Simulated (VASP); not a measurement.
Set up this calculation in VASP 6.6.1, as the native input.

```
Task                   : single point
Functional             : PBEsol
Dispersion             : D3(BJ)
Potentials or basis    : VASP PAW PBE potentials, release 64 (In_d, Se)
Cutoff                 : 400 eV
k mesh                 : 6 × 3 × 1
Occupations            : gaussian, width 0.05 eV
Spin                   : no spin polarisation
Dipole correction      : yes
Further INCAR settings : ALGO = Normal; EDIFF = 1e-06; NBANDS = 111; NELMDL = -8
```

The structure of InSe lies in POSCAR:

```
InSe
1.0
    4.1100000000      0.0000000000      0.0000000000
    0.0000000000     11.0200000000      0.0000000000
    0.0000000000      0.0000000000     30.3232888022
In Se
10 10
Direct
    0.5000000000      0.3762549200      0.3297795323
    0.5000000000      0.6033095100      0.3665264992
    0.0000000000      0.8660371300      0.4057030175
    0.0000000000      0.0930917200      0.4424499936
    0.5000000000      0.3558193500      0.4816265119
    0.5000000000      0.6039900191      0.4980916479
    0.0000000000      0.8561377467      0.5636379211
    0.0000000000      0.0969182947      0.5881944681
    0.5000000000      0.3567623600      0.6169428068
    0.5000000000      0.6077238768      0.6234010744
    0.5000000000      0.8301500500      0.3454197645
    0.5000000000      0.1494143700      0.3508862576
    0.0000000000      0.3199322700      0.4213432590
    0.0000000000      0.6391965900      0.4268097521
    0.5000000000      0.8384977471      0.4971621967
    0.5000000000      0.1206698469      0.4997130024
    0.0000000000      0.3276251783      0.5602413065
    0.0000000000      0.6145541168      0.5614368527
    0.5000000000      0.8338966337      0.6309237786
    0.5000000000      0.1369735186      0.6458951078
```

The input as run:

INCAR

```
ALGO = Normal
DIPOL = 0.5 0.5 0.493
EDIFF = 1E-6
ENCUT = 400
GGA = PS
GGA_COMPAT = False
IDIPOL = 3
ISIF = 2
ISMEAR = 0
IVDW = 12
LASPH = True
LCHARG = False
LDIPOL = True
LREAL = False
LWAVE = False
NBANDS = 111
NELM = 120
NELMDL = -8
PREC = Accurate
SIGMA = 0.05
```

KPOINTS

```
k-points
0
Gamma
  6 3 1
```

Potentials or basis: VASP PAW PBE potentials, release 64 (In_d, Se).

The run is started by

```bash
$ cat potpaw_PBE.64/In_d/POTCAR potpaw_PBE.64/Se/POTCAR > POTCAR
$ mpirun -np 1 vasp_std > vasp.out
```

It gave:

* Largest force: 2.148 eV/Å
* Band gap on the k mesh: 0.06 eV (least direct gap 0.06 eV)
* Dispersion energy per atom: -0.258 eV

Caveat: semilocal functionals underestimate gaps, and a narrow one can read as zero; the PAW data sets were made with another functional, which shifts forces and pressure a little; spin-orbit coupling is left out, which moves the levels of the heavy elements.

It took 81 min on 1 thread of Intel Xeon 8259CL (shared host), peak memory 1.1 GiB.
